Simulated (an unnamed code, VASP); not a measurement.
**One calculation of LiF, two programs**

```xyz
2
Lattice="0.0000 2.0747 2.0747 2.0747 0.0000 2.0747 2.0747 2.0747 0.0000" Properties=species:S:1:pos:R:3 pbc="T T T"
Li    0.0000    0.0000    0.0000
F     2.0747    2.0747    2.0747
```

Change from the starting cell: hydrostatic strain +4.0%.

Alike in both runs: task single point; functional HSE06; k mesh 8 × 8 × 8; no spin polarisation.

|  | VASP | unnamed code |
| --- | --- | --- |
| version | VASP 6.6.1 | unnamed code |
| potentials or method | VASP PAW PBE potentials, release 64 (Li_sv, F) | plane waves, PAW |
| plane-wave cutoff (eV) | 520 | 420 |
| occupations | gaussian, width 0.01 eV | fixed |
| valence electrons in the cell | 10 | 10 |

The unnamed code gave:

- gap on the k mesh at the Fermi level (eV): 10.59

Problem. Estimate VASP's values.

Solution. gap on the k mesh at the Fermi level (eV): 10.58.

The unnamed code's warnings: stress exchange threshold loose, stress scf threshold loose.

Noted on VASP's run: the cutoff is under 1.25 times that of the potentials, so the pressure is a little rough.

Time and hardware:

|  | VASP | unnamed code |
| --- | --- | --- |
| wall time | not given | 25 s |
| run on | 1 core | 2 threads |
| processor | Intel Xeon 6975P-C (Granite Rapids) | AMD EPYC 7R13 (Zen 3) |
| GPUs | none | 1 NVIDIA H100 GPU |
| launch command | `mpirun -np 1 vasp_std > vasp.out` | not recorded |

Each run was timed once on a host shared with other jobs, which can slow it. A run may also have computed things that aren't shown. The unnamed code was a development build. These times show the scale of the cost.
